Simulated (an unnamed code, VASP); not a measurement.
**Ta: VASP beside the unnamed code**

File INCAR:

```
  ALGO = Normal
  EDIFF = 1E-6
  EDIFFG = -0.04
  ENCUT = 600
  GGA = PE
  IBRION = 2
  ISIF = 3
  ISMEAR = 0
  LASPH = T
  LCHARG = F
  LREAL = F
  LWAVE = F
  NELM = 100
  NSW = 90
  PREC = Accurate
  SIGMA = 0.1
```

The input KPOINTS:

```
k-points
0
Gamma
  4 4 4
```

POSCAR

```
Ta
1.0
    5.9785482332      0.0000000000      0.0000000000
   -0.5487095217      4.7405422221      0.0000000000
   -1.0246234057     -2.9160701872      5.0461911679
Ta
6
Direct
    0.7904999161      0.5444859968      0.0427526597
    0.0042082571      0.8522947756      0.0383185811
    0.3674294639      0.0350527394      0.9075574176
    0.6914791536      0.0454647558      0.2353883863
    0.2207327651      0.6047305408      0.4211932605
    0.3196993701      0.9971963751      0.1974891557
```

Input for the unnamed code:

```yaml
crystal:
  lattice:
    - [5.9785482332, 0.0, 0.0]
    - [-0.5487095217, 4.7405422221, 0.0]
    - [-1.0246234057, -2.9160701872, 5.0461911679]
  atoms:
    - { symbol: Ta, position: [0.7904999161, 0.5444859968, 0.0427526597] }
    - { symbol: Ta, position: [0.0042082571, 0.8522947756, 0.0383185811] }
    - { symbol: Ta, position: [0.3674294639, 0.0350527394, 0.9075574176] }
    - { symbol: Ta, position: [0.6914791536, 0.0454647558, 0.2353883863] }
    - { symbol: Ta, position: [0.2207327651, 0.6047305408, 0.4211932605] }
    - { symbol: Ta, position: [0.3196993701, 0.9971963751, 0.1974891557] }
basis:
  ecutwfc: 420
kpoints:
  mp_grid: { grid: [4, 4, 4] }
hamiltonian:
  xc: pbe
scf:
  occupations: { method: gaussian, width: 0.1 }
  lower_state_search: "off"
output:
  forces: true
  stress: true
  eigenvalues: true
relax:
  adjacent_minimum: "off"
  f_tol: 0.04
  max_steps: 70
  cell: { stress_tol: 0.4 }
```

Alike in both runs: task relaxation of cell and atoms; functional PBE; k mesh 4 × 4 × 4; occupations gaussian, width 0.1 eV; no spin polarisation.

|  | VASP | unnamed code |
| --- | --- | --- |
| version | VASP 6.6.1 | unnamed code |
| potentials or method | VASP PAW PBE potentials, release 64 (Ta_pv), cutoff 600 eV | scalar-relativistic, plane waves, PAW |
| valence electrons in the cell | 66 | 78 |

|  | VASP | unnamed code | unnamed code less VASP |
| --- | --- | --- | --- |
| gap on the k mesh at the Fermi level, each at its own relaxed structure (eV) | none | none | - |
| relaxed volume (Å³/atom) | 18.23 | 18.22 | -0.010 |
| relaxed cell length with the largest relative difference (Å) | 4.685 | 4.678 | -0.0066 |

A gap of «none» marks a metal or a gap that the smearing closes. VASP's potentials hold 66 valence electrons a cell and the unnamed code's 78, so a difference there can come from the potentials and not from the codes.

The k mesh is coarse, so the values compare programs but aren't converged. Neither program's run includes spin-orbit coupling. Noted on VASP's run: the volume moved by over 15 %.
